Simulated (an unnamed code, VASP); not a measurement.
TiTe in VASP and in the unnamed code

Contents of INCAR:

```
ALGO = Normal
EDIFF = 1E-6
ENCUT = 500
GGA = PE
GGA_COMPAT = False
ISIF = 2
ISMEAR = -1
LASPH = True
LCHARG = False
LREAL = False
LWAVE = False
NBANDS = 16
NELM = 120
PREC = Accurate
SIGMA = 0.05
```

File KPOINTS:

```
k-points
0
Gamma
  8 8 8
```

The input POSCAR:

```
TiTe
1.0
    0.0000000000      3.0500668100      3.0500668100
    3.0500668100      0.0000000000      3.0500668100
    3.0500668100      3.0500668100      0.0000000000
Ti Te
1 1
Direct
    0.5039750000      0.4928470000      0.4999650000
    0.0039930000      0.0060880000      0.0002550000
```

File input.yaml:

```yaml
crystal:
  lattice:
    - [0.0, 3.05006681, 3.05006681]
    - [3.05006681, 0.0, 3.05006681]
    - [3.05006681, 3.05006681, 0.0]
  atoms:
    - { symbol: Ti, position: [0.503975, 0.492847, 0.499965] }
    - { symbol: Te, position: [0.003993, 0.006088, 0.000255] }
hamiltonian:
  xc: pbe
  pseudopotentials: { kind: paw, paw: { folder: soft_1 } }
kpoints:
  mp_grid: { grid: [8, 8, 8] }
scf:
  occupations: { method: fermi_dirac, width: 0.05 }
output:
  forces: true
  stress: true
  eigenvalues: true
```

Change from the starting cell: atoms moved at random, drawn with an rms of 0.05 Å.

Alike in both runs: task single point; functional PBE; k mesh 8 × 8 × 8; occupations fermi-dirac, width 0.05 eV; no spin polarisation.

```csv
,VASP,unnamed code
version,VASP 6.6.1,unnamed code
potentials or method,"VASP PAW PBE potentials, release 64 (Ti_sv, Te)",unnamed-code PAW soft_1
plane-wave cutoff (eV),500,420
valence electrons in the cell,18,28
```

The unnamed code gave:

- gap on the k mesh at the Fermi level (eV): none
- pressure (GPa): -10.6
- traceless stress, the component that is largest in VASP (GPa): -0.06
- rms of the force components (eV/Å): 0.006

Task: Estimate VASP's values.

Result: gap on the k mesh at the Fermi level (eV): none; pressure (GPa): -10.6; traceless stress, the component that is largest in VASP (GPa): -0.06; rms of the force components (eV/Å): 0.005.

Atom by atom the forces differ by 0.001 eV/Å (rms over components). A gap of «none» marks a metal or a gap that the smearing closes. The functional is the same, so the differences come from potentials, cutoffs and numerics. VASP's potentials hold 18 valence electrons a cell and the unnamed code's 28, so a difference there can come from the potentials and not from the codes.

Spin-orbit coupling is off throughout.

Time and hardware:

|  | VASP | unnamed code |
| --- | --- | --- |
| wall time | not given | 18 s |
| run on | 1 core | 1 thread |
| processor | Intel Xeon 6975P-C | Intel Xeon at 2.3 GHz |
| launch command | `mpirun -np 1 vasp_std > vasp.out` | `dft run input.yaml --threads 1 --pin off --max-ram 3584MiB --backend cpu --events-out ev --progress --plain --runs-dir out` |

Each run was timed once on a host shared with other jobs, which can slow it. A time includes anything else that the run computed. The unnamed code was a development build.
